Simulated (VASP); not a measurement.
# Zn2O (P-6m2) in VASP: single point with PBE

Aim: the single point of Zn2O with PBE.

All numbers are computed with VASP 6.6.1; they aren't measurements. Logs are shortened: lines on timing, memory, paths and dates and some standing lists are left out, and cuts for length are marked.

## 1. The cell of the first run

The structure is hexagonal, space group P-6m2 (No. 187). Conventional cell: a = 3.050 Å, b = 3.050 Å, c = 4.988 Å, α = 90.00°, β = 90.00°, γ = 120.00°. Within 2.9 Å of Zn (site symmetry 3m) lie 3 O at 2.20 Å and 2 Zn at 2.35 to 2.63 Å. Within 2.9 Å of O (site symmetry -6m2) lie 6 Zn at 2.20 Å.

The cell was generated, and may not be a known phase.

## 2. Single point, PBE

INCAR reads:

```
ALGO     = Normal         # electronic algorithm
EDIFF    = 1E-6           # SCF threshold, eV
ENCUT    = 600            # plane-wave cutoff, eV
GGA      = PE             # functional
GGA_COMPAT= F            
ISIF     = 2              # what is computed and relaxed
ISMEAR   = 0              # smearing method
LASPH    = T              # aspherical terms in the spheres
LCHARG   = F              # write CHGCAR
LREAL    = F              # projectors in reciprocal space
LWAVE    = F              # write WAVECAR
NBANDS   = 22             # bands
NELM     = 120            # most SCF steps
PREC     = Accurate       # precision mode
SIGMA    = 0.2            # smearing width, eV
```

KPOINTS reads:

```
k-points
0
Gamma
  7 7 4
```

POSCAR reads:

```
Zn2O
1.0
    3.0501913830     -0.0000000028      0.0000000000
   -1.5250956891      2.6415432255      0.0000000000
    0.0000000000      0.0000000000      4.9877563669
Zn O
2 1
Direct
    0.3333333333      0.6666666667      0.2640731541
    0.3333333333      0.6666666667      0.7359268459
    0.0000000000      0.0000000000      0.0000000000
```

Potentials or basis: VASP PAW PBE potentials, release 64 (Zn, O).

The run is started by

```bash
> cat potpaw_PBE.64/Zn/POTCAR potpaw_PBE.64/O/POTCAR > POTCAR
> mpirun -np 1 vasp_std > vasp.out
```

OUTCAR:

```text
EDIFF = 1E-6
   ENCUT = 600
   GGA = PE
   ISIF = 2
   ISMEAR = 0
   LASPH = T
   LREAL = F
   NELM = 120
   PREC = Accurate

 ion  position               nearest neighbor table
   1  0.333  0.667  0.264-   3 2.20   3 2.20   3 2.20   2 2.35   2 2.63
   2  0.333  0.667  0.736-   3 2.20   3 2.20   3 2.20   1 2.35   1 2.63
   3  0.000  0.000  0.000-   1 2.20   2 2.20   1 2.20   2 2.20   1 2.20   2 2.20

  LATTYP: Found a hexagonal cell.
 ALAT       =     3.0501913830
 C/A-ratio  =     1.6352273483

  Lattice vectors:

 A1 = (   3.0501913830,  -0.0000000028,   0.0000000000)
 A2 = (  -1.5250956891,   2.6415432255,   0.0000000000)
 A3 = (   0.0000000000,   0.0000000000,   4.9877563669)

Analysis of symmetry for initial positions (statically):
=====================================================================
 Subroutine PRICEL returns:
 Original cell was already a primitive cell.

 Routine SETGRP: Setting up the symmetry group for a
 hexagonal supercell.

 Subroutine GETGRP returns: Found 12 space group operations
 (whereof 12 operations were pure point group operations)
 out of a pool of 24 trial point group operations.

The static configuration has the point symmetry D_3h.

Analysis of symmetry for dynamics (positions and initial velocities):
=====================================================================
 Subroutine PRICEL returns:
 Original cell was already a primitive cell.

 Routine SETGRP: Setting up the symmetry group for a
 hexagonal supercell.

 Subroutine GETGRP returns: Found 12 space group operations
 (whereof 12 operations were pure point group operations)
 out of a pool of 24 trial point group operations.

The dynamic configuration has the point symmetry D_3h.

 Subroutine INISYM returns: Found 12 space group operations
 (whereof 12 operations are pure point group operations),
 and found     1 'primitive' translations

----------------------------------------------------------------------------------------

                                     Primitive cell

  volume of cell :      40.1874

  direct lattice vectors                    reciprocal lattice vectors
     3.050191383 -0.000000003  0.000000000     0.327848281  0.189283293  0.000000000
    -1.525095689  2.641543225  0.000000000     0.000000000  0.378566586  0.000000000
     0.000000000  0.000000000  4.987756367     0.000000000  0.000000000  0.200490948

  length of vectors
     3.050191383  3.050191383  4.987756367     0.378566586  0.378566586  0.200490948

  position of ions in fractional coordinates (direct lattice)
     0.333333333  0.666666667  0.264073154
     0.333333333  0.666666667  0.735926846
     0.000000000  0.000000000  0.000000000

  ion indices of the primitive-cell ions
   primitive index   ion index
                 1           1
                 2           2
                 3           3

----------------------------------------------------------------------------------------

 KPOINTS: k-points

Automatic generation of k-mesh.
 Grid dimensions read from file:
 generate k-points for:    7    7    4

 Generating k-lattice:

  Cartesian coordinates                     Fractional coordinates (reciprocal lattice)
     0.046835469  0.027040470  0.000000000     0.142857143 -0.000000000  0.000000000
     0.000000000  0.054080941  0.000000000     0.000000000  0.142857143  0.000000000
     0.000000000  0.000000000  0.050122737     0.000000000  0.000000000  0.250000000

  Length of vectors
     0.054080941  0.054080941  0.050122737

  Shift w.r.t. Gamma in fractional coordinates (k-lattice)
     0.000000000  0.000000000  0.000000000

 Subroutine IBZKPT returns following result:
 ===========================================

 Found     24 irreducible k-points:

 Following reciprocal coordinates:
            Coordinates               Weight
  0.000000  0.000000  0.000000      1.000000
  0.142857 -0.000000  0.000000      6.000000
  0.285714 -0.000000  0.000000      6.000000
  0.428571  0.000000  0.000000      6.000000
  0.142857  0.142857  0.000000      6.000000
  0.285714  0.142857  0.000000     12.000000
[... 16 lines left out ...]
  0.428571  0.142857  0.500000      6.000000
  0.285714  0.285714  0.500000      6.000000
   k-points           NKPTS =     24   k-points in BZ     NKDIM =     24   number of bands    NBANDS=     22
   number of dos      NEDOS =    301   number of ions     NIONS =      3
   total plane-waves  NPLWV =  23040
   dimension x,y,z NGX =    24 NGY =   24 NGZ =   40
   dimension x,y,z NGXF=    48 NGYF=   48 NGZF=   80
   ions per type =               2   1
   NGX,Y,Z   is equivalent  to a cutoff of  13.08, 13.08, 13.33 a.u.
   NGXF,Y,Z  is equivalent  to a cutoff of  26.16, 26.16, 26.66 a.u.
 SYSTEM =  unknown system
   PREC   = accura    normal or accurate (medium, high low for compatibility)
   ISTART =      0    job   : 0-new  1-cont  2-samecut
   ICHARG =      2    charge: 1-file 2-atom 10-const
   ISPIN  =      1    spin polarized calculation?
   LNONCOLLINEAR =      F non collinear calculations
   LSORBIT =      F    spin-orbit coupling
   LASPH  =      T    aspherical Exc in radial PAW
   ENCUT  =  600.0 eV  44.10 Ry    6.64 a.u.   6.09  6.09  9.96*2*pi/ulx,y,z
   NELM   =    120;   NELMIN=  2; NELMDL= -5     # of ELM steps
   EDIFF  = 0.1E-05   stopping-criterion for ELM
   LREAL  =      F    real-space projection
   EDIFFG = 0.1E-04   stopping-criterion for IOM
   NSW    =      0    number of steps for IOM
   IBRION =     -1    ionic relax: 0-MD 1-quasi-New 2-CG
   NFREE  =      0    steps in history (QN), initial steepest desc. (CG)
   ISIF   =      2    stress and relaxation
   ISYM   =      2    0-nonsym 1-usesym 2-fastsym
   POTIM  = 0.5000    time-step for ionic-motion
   TEBEG  =    0.0;   TEEND  =   0.0 temperature during run
   PSTRESS=    0.0 pullay stress
   NELECT =      30.0000    total number of electrons
   NUPDOWN=      -1.0000    fix difference up-down
   EMIN   =  10.00;   EMAX   =-10.00  energy-range for DOS
   EFERMI =   0.00;   METHOD = LEGACY
   ISMEAR =     0;   SIGMA  =   0.20  broadening in eV -4-tet -1-fermi 0-gaus
   EFERMI_NEDOS =   21; number of points for ismear=-14 and -15
   IALGO  =     38    algorithm
   IMIX   =      4    mixing-type and parameters
     AMIX     =   0.40;   BMIX     =  1.00
     AMIX_MAG =   1.60;   BMIX_MAG =  1.00
  volume/ion in A,a.u.               =      13.40        90.40
  Fermi-wavevector in a.u.,A,eV,Ry     =   1.485087  2.806408 30.007424  2.205483
  Thomas-Fermi vector in A             =   2.598543
   LORBIT       =      0    0 simple, 1 ext, 2 COOP (PROOUT), +10 PAW based schemes
   GGA     = PE    functional components
   LHFCALC =     F    Hartree Fock is set to
   AEXX    =    0.0000 exact exchange contribution
   IVDW    =     0    specifies the selected vdW correction
   LEPSILON=     F    determine dielectric tensor
   LRPA    =     F    only Hartree local field effects (RPA)
 non-spin polarized calculation
 Gauss-broadening in eV      SIGMA  =   0.20
  energy-cutoff  :      600.00
  volume of cell :       40.19
 maximum number of plane-waves:      1358
   NGX = 13   NGY = 13   NGZ = 19

 number of electron      30.0000038 magnetization

 Free energy of the ion-electron system (eV)
  ---------------------------------------------------
  ext. energy  EPLUGINS =         0.00000000
  ---------------------------------------------------
  free energy    TOTEN  =        -9.17241816 eV

  energy without entropy =       -9.16501820  energy(sigma->0) =       -9.16871818

 E-fermi :   2.3984     XC(G=0): -11.1154

 val. band max:        2.3278233107   @ k =   0.2857   0.2857   0.0000
 cond. band min:       2.5006824842   @ k =   0.1429  -0.0000   0.5000
 fundamental gap:      0.1728591734
 Fermi energy:         2.3983796717

 k-point     1 :       0.0000    0.0000    0.0000
  band No.  band energies     occupation
      1     -16.7179      2.00000
      2      -5.0846      2.00000
      3      -4.9357      2.00000
      4      -4.6112      2.00000
      5      -4.6112      2.00000
      6      -4.2513      2.00000
[... 14 lines left out ...]
     21      18.6156      0.00000
     22      19.0877      0.00000

 k-point     2 :       0.1429   -0.0000    0.0000
  band No.  band energies     occupation
      1     -16.5879      2.00000
      2      -5.0585      2.00000
      3      -4.9119      2.00000
      4      -4.7048      2.00000
      5      -4.6065      2.00000
      6      -4.3245      2.00000
[... 14 lines left out ...]
     21      15.9952      0.00000
     22      17.4744      0.00000

 k-point     3 :       0.2857   -0.0000    0.0000
  band No.  band energies     occupation
      1     -16.2780      2.00000
      2      -5.3830      2.00000
      3      -4.7358      2.00000
      4      -4.7181      2.00000
      5      -4.6517      2.00000
      6      -4.3642      2.00000
[... 14 lines left out ...]
     21      13.7084      0.00000
     22      15.5669      0.00000

 k-point     4 :       0.4286    0.0000    0.0000
  band No.  band energies     occupation
      1     -16.0087      2.00000
      2      -5.6480      2.00000
      3      -4.7712      2.00000
      4      -4.7534      2.00000
      5      -4.7135      2.00000
      6      -4.2921      2.00000
[... 14 lines left out ...]
     21      12.7802      0.00000
     22      14.5115      0.00000

 k-point     5 :       0.1429    0.1429    0.0000
  band No.  band energies     occupation
      1     -16.3671      2.00000
      2      -5.2553      2.00000
      3      -4.7349      2.00000
      4      -4.7305      2.00000
      5      -4.6545      2.00000
      6      -4.3732      2.00000
[... 417 lines left out ...]
 k-point    22 :       0.2857    0.1429    0.5000
  band No.  band energies     occupation
      1     -16.0657      2.00000
      2      -4.9989      2.00000
      3      -4.8366      2.00000
      4      -4.4412      2.00000
      5      -4.3993      2.00000
      6      -4.3340      2.00000
[... 14 lines left out ...]
     21      12.9728      0.00000
     22      14.9662      0.00000

 k-point    23 :       0.4286    0.1429    0.5000
  band No.  band energies     occupation
      1     -15.9301      2.00000
      2      -5.1526      2.00000
      3      -4.8733      2.00000
      4      -4.4602      2.00000
      5      -4.4103      2.00000
      6      -4.3221      2.00000
[... 14 lines left out ...]
     21      13.0258      0.00000
     22      15.8437      0.00000

 k-point    24 :       0.2857    0.2857    0.5000
  band No.  band energies     occupation
      1     -15.8995      2.00000
      2      -5.0406      2.00000
      3      -4.7543      2.00000
      4      -4.5081      2.00000
      5      -4.3656      2.00000
      6      -4.3374      2.00000
[... 14 lines left out ...]
     21      13.3230      0.00000
     22      15.9440      0.00000

------------------------ aborting loop because EDIFF is reached ----------------------------------------

  FORCE on cell =-STRESS in cart. coord.  units (eV):
  Direction    XX          YY          ZZ          XY          YZ          ZX
  --------------------------------------------------------------------------------------
  -------------------------------------------------------------------------------------
  Total        0.0649643      0.0649643      0.1587852     -0.0000000     -0.0000000      0.0000000
  in kB        2.5899740      2.5899740      6.3303898     -0.0000000     -0.0000000      0.0000000
  external PRESSURE =       3.8367793 kB  Pullay stress =       0.0000000 kB

 VOLUME and BASIS-vectors are now :
 -----------------------------------------------------------------------------
  energy-cutoff  :      600.00
  volume of cell :       40.19
      direct lattice vectors                 reciprocal lattice vectors
     3.050191383 -0.000000003  0.000000000     0.327848281  0.189283293  0.000000000
    -1.525095689  2.641543225  0.000000000     0.000000000  0.378566586  0.000000000
     0.000000000  0.000000000  4.987756367     0.000000000  0.000000000  0.200490948

 POSITION                                       TOTAL-FORCE (eV/Angst)
 -----------------------------------------------------------------------------------
      0.00000      1.76103      1.31713        -0.000000     -0.000000      0.031943
      0.00000      1.76103      3.67062        -0.000000      0.000000     -0.031943
      0.00000      0.00000      0.00000         0.000000     -0.000000      0.000000
 -----------------------------------------------------------------------------------
    total drift:                               -0.000000      0.000000     -0.000000

  FREE ENERGIE OF THE ION-ELECTRON SYSTEM (eV)
  ---------------------------------------------------
  free  energy   TOTEN  =        -9.1724181571 eV

  energy  without entropy=       -9.1650182043  energy(sigma->0) =       -9.16871818
```

Run time: 17 s. Hardware: 1 thread of Intel Xeon (Emerald Rapids), shared host; peak memory 0.17 GiB.

Results:

| Item | Value |
| --- | --- |
| Free energy | -9.1724 eV |
| Pressure | 0.4 GPa |
| Largest force | 0.032 eV/Å |
| Band gap on the k mesh | zero (bands 15 and 16 overlap by 1.12 eV) |

Forces on the atoms (eV/Å):
```
Zn   0.000  0.000  0.032
Zn   0.000  0.000 -0.032
O    0.000  0.000  0.000
```

Levels at points of the mesh, in eV from the Fermi level:
```csv
k point,band 11,band 12,band 13,band 14,band 15,band 16,band 17,band 18,band 19,band 20
"(0.00, 0.00, 0.00)",-6.06,-5.97,-4.69,-2.16,-2.16,2.75,3.54,11.68,11.68,15.87
"(0.00, 0.00, 0.50)",-6.36,-6.36,-2.10,-2.10,-1.98,-1.19,8.04,9.87,13.13,13.13
```

The gap in the log of VASP goes by the Fermi energy; the results here count the filled bands.